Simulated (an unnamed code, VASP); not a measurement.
# Two plane-wave programs on Rh

File POSCAR:

```
Rh
1.0
    0.0000000000      1.9015500000      1.9585965000
    1.9015500000      0.0000000000      1.9585965000
    1.9015500000      1.9015500000      0.0000000000
Rh
1
Direct
    0.0000000000      0.0000000000      0.0000000000
```

INCAR.step1

```
PREC     = Accurate       # precision mode
ENCUT    = 680            # plane-wave cutoff, eV
ISMEAR   = 0              # smearing method
SIGMA    = 0.15           # smearing width, eV
LREAL    = False          # projectors in reciprocal space
LASPH    = True           # aspherical terms in the spheres
NELM     = 120            # most SCF steps
NBANDS   = 14             # bands
GGA      = PE             # functional
ALGO     = Normal         # electronic algorithm
EDIFF    = 1E-5           # SCF threshold, eV
LWAVE    = True           # write WAVECAR
LCHARG   = False          # write CHGCAR
GGA_COMPAT= False
```

Contents of INCAR.step2:

```
PREC     = Accurate       # precision mode
ENCUT    = 680            # plane-wave cutoff, eV
EDIFF    = 1E-6           # SCF threshold, eV
ISMEAR   = 0              # smearing method
SIGMA    = 0.15           # smearing width, eV
LREAL    = False          # projectors in reciprocal space
LASPH    = True           # aspherical terms in the spheres
NELM     = 120            # most SCF steps
ALGO     = Normal         # electronic algorithm
ISIF     = 2              # what is computed and relaxed
LWAVE    = False          # write WAVECAR
LCHARG   = False          # write CHGCAR
METAGGA  = R2SCAN         # meta-GGA
LMIXTAU  = True         
NBANDS   = 14             # bands
ISTART   = 1            
GGA_COMPAT= False
```

KPOINTS

```
regular mesh
0
Gamma
  22 22 22
```

Input for the unnamed code:

```yaml
crystal:
  lattice:
    - [0.0, 1.90155, 1.9585965]
    - [1.90155, 0.0, 1.9585965]
    - [1.90155, 1.90155, 0.0]
  atoms:
    - { symbol: Rh, position: [0.0, 0.0, 0.0] }
basis:
  ecutwfc: 500
kpoints:
  mp_grid: { grid: [22, 22, 22] }
hamiltonian:
  xc: r2scan
scf:
  occupations: { method: gaussian, width: 0.15 }
output:
  forces: true
  stress: true
  eigenvalues: true
```

Change from the starting cell: strain +0.000 along x and y, +0.030 along z, atoms carried along.

Alike in both runs: task single point; functional r2SCAN; k mesh 22 × 22 × 22; occupations gaussian, width 0.15 eV; no spin polarisation.

|  | VASP | unnamed code |
| --- | --- | --- |
| version | VASP 6.6.1 | unnamed code |
| potentials or method | VASP PAW PBE potentials, release 64 (Rh_sv_GW) | scalar-relativistic, plane waves, PAW |
| plane-wave cutoff (eV) | 680 | 500 |
| valence electrons in the cell | 17 | 17 |

```tsv
	VASP	unnamed code	unnamed code less VASP
gap on the k mesh at the Fermi level (eV)	none	none	-
pressure (GPa)	-8.0	-8.1	-0.08
traceless stress, the component that is largest in VASP (GPa)	-4.49	-4.49	+0.003
```

VASP's potentials were made for PBE, not for r2SCAN. A gap of «none» marks a metal or a gap that the smearing closes. The functional is the same, so the differences come from potentials, cutoffs and numerics.

How long it took:

|  | unnamed code | VASP |
| --- | --- | --- |
| wall time | 20 s | not given |
| run on | 1 thread | 1 core |
| processor | Arm Neoverse V1 | Intel Xeon Platinum 8559C (Emerald Rapids) |
| launch command | `dft run input.yaml --threads 1 --pin off --max-ram 2560MiB --backend cpu --events-out ev --progress --plain --runs-dir out` | `mpirun -np 1 vasp_std > vasp.out` |

Each run was timed once on a shared host, so it is rough. A time includes anything else that the run computed. The unnamed code was a development build.
